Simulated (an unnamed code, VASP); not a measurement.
One calculation of CS2, two programs

```
S C
1.0
     9.28318    0.00000    0.00000
     0.00000    9.28318    0.00000
     0.00000    0.00000    9.28318
S C
20 10
Direct
  0.03693 0.70234 0.42827
  0.10521 0.41545 0.58935
  0.89922 0.97083 0.15454
  0.67751 0.90026 0.39686
  0.43693 0.61784 0.67726
  0.52149 0.29903 0.61486
  0.99578 0.60610 0.08137
  0.16834 0.79178 0.86143
  0.29053 0.90761 0.28763
  0.49600 0.05095 0.06316
  0.79586 0.34808 0.34743
  0.73097 0.32350 0.01914
  0.43633 0.51851 0.30413
  0.54427 0.68393 0.03182
  0.80827 0.61186 0.73732
  0.73148 0.93543 0.78380
  0.12271 0.27336 0.18994
  0.33675 0.36777 0.94806
  0.04818 0.16380 0.82553
  0.03721 0.03917 0.51414
  0.07316 0.55937 0.50857
  0.78647 0.93654 0.27451
  0.48030 0.45894 0.64648
  0.08333 0.69720 0.97137
  0.39251 0.98071 0.17510
  0.76357 0.33530 0.18344
  0.49103 0.60246 0.16907
  0.76919 0.77316 0.75912
  0.23260 0.32071 0.07136
  0.04264 0.09984 0.67055
```

Alike in both runs: functional PBEsol; k mesh 1 × 1 × 1; occupations fermi-dirac, width 0.05 eV; no spin polarisation.

The unnamed code relaxed the structure, and its values are those at the end. VASP's run is a single point on that final structure, the one shown.

|  | VASP | unnamed code |
| --- | --- | --- |
| version | VASP 6.6.1 | unnamed code |
| potentials or method | VASP PAW PBE potentials, release 64 (S, C_h) | scalar-relativistic, plane waves, PAW |
| plane-wave cutoff (eV) | 1000 | 420 |
| valence electrons in the cell | 160 | 160 |

The unnamed code gave:

| Item | Value |
| --- | --- |
| rms of the force components (eV/Å) | 0.070 |

Problem. What did VASP give for the same quantities?

Solution. rms of the force components (eV/Å): 0.166.

VASP's potentials were made for PBE, not for PBEsol. With one functional, cell and mesh, what is left measures potentials, basis and numerics.

Run times:

|  | unnamed code | VASP |
| --- | --- | --- |
| wall time | 95 s | not given |
| run on | 1 thread | 1 core |
| processor | Arm Neoverse V1 | Intel Xeon Platinum 8488C (Sapphire Rapids) |
| launch command | `dft run input.yaml --threads 1 --pin off --max-ram 3072MiB --backend cpu --events-out ev --progress --plain --runs-dir out` | `mpirun -np 1 vasp_gam > vasp.out` |

Each run was timed once on a shared host, so it is rough. The unnamed code's time covers its whole relaxation, of 15 steps. The unnamed code was a development build. These times show the scale of the cost.
